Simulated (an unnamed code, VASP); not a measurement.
Given: the input of a run of VASP 6.6.1 on AlAg.

The input INCAR:

```
SYSTEM = AlAg
PREC = Accurate
ENCUT = 400
EDIFF = 1E-6
ISMEAR = -1
SIGMA = 0.05
LREAL = .FALSE.
LASPH = .TRUE.
NELM = 120
ALGO = Normal
ISIF = 2
LWAVE = .FALSE.
LCHARG = .FALSE.
LDIPOL = .TRUE.
IDIPOL = 3
DIPOL = 0.5 0.5 0.500
GGA = PE
NBANDS = 30
GGA_COMPAT = .FALSE.
NELMDL = -8
```

KPOINTS

```
Automatic mesh
0
G
  10 10 1
  0 0 0
```

File POSCAR:

```
AlAg
1.0
    2.9263865524      0.0000000000      0.0000000000
   -1.4631932762      2.5343250957      0.0000000000
    0.0000000000      0.0000000000     26.0690110750
Al Ag
3 3
Direct
    0.0000000000      0.0000000000      0.2876979099
    0.0000000000      0.0000000000      0.4575395820
    0.0000000000      0.0000000000      0.6273812540
    0.6666666700      0.3333333400      0.3726187460
    0.6666666700      0.3333333400      0.5424604180
    0.6666666700      0.3333333400      0.7123020901
```

Potentials or basis: VASP PAW PBE potentials, release 64 (Al, Ag).

Launch:

```bash
$ cat potpaw_PBE.64/Al/POTCAR potpaw_PBE.64/Ag/POTCAR > POTCAR
$ mpirun -np 1 vasp_std > vasp.out
```

Task: Set up the same calculation for the unnamed code. Potentials there: unnamed-code PAW.

Result: As run (the cutoff follows the program's own potentials):

input.yaml

```yaml
crystal:
  lattice:
    - [2.9263865524, 0.0, 0.0]
    - [-1.4631932762, 2.5343250957, 0.0]
    - [0.0, 0.0, 26.069011075]
  atoms:
    - { symbol: Al, position: [0.0, 0.0, 0.2876979099] }
    - { symbol: Ag, position: [0.66666667, 0.33333334, 0.372618746] }
    - { symbol: Al, position: [0.0, 0.0, 0.457539582] }
    - { symbol: Ag, position: [0.66666667, 0.33333334, 0.542460418] }
    - { symbol: Al, position: [0.0, 0.0, 0.627381254] }
    - { symbol: Ag, position: [0.66666667, 0.33333334, 0.7123020901] }
hamiltonian:
  xc: pbe
  pseudopotentials: { kind: paw }
kpoints:
  mp_grid: { grid: [10, 10, 1] }
scf:
  occupations: { method: fermi_dirac, width: 0.05 }
output:
  forces: true
  eigenvalues: true
efield:
  axis: 3
  dipole_correction: true
  ramp_width: 0.04
```

Potentials or basis: unnamed-code PAW.

Launch:

```console
$ dft run input.yaml --threads 4 --pin off --max-ram 11264MiB --backend cpu --events-out ev --progress --plain --runs-dir out
```

Both were run:

|  | VASP | unnamed code | unnamed code less VASP |
| --- | --- | --- | --- |
| gap on the k mesh at the Fermi level (eV) | none | none | - |
| rms of the force components (eV/Å) | 0.145 | 0.146 | +0.0011 |

A gap of «none» marks a metal or a gap that the smearing closes. VASP's potentials hold 42 valence electrons a cell and the unnamed code's 66, so a difference there can come from the potentials and not from the codes.

Time and hardware:

- unnamed code: 2.6 s of wall time on 4 threads of an Arm Neoverse V1, started by `dft run input.yaml --threads 4 --pin off --max-ram 11264MiB --backend cpu --events-out ev --progress --plain --runs-dir out`.

Each time is that of a single run on a shared host, so it is rough. A run may also have computed things that aren't shown. The unnamed code was a development build. These times show the scale of the cost.
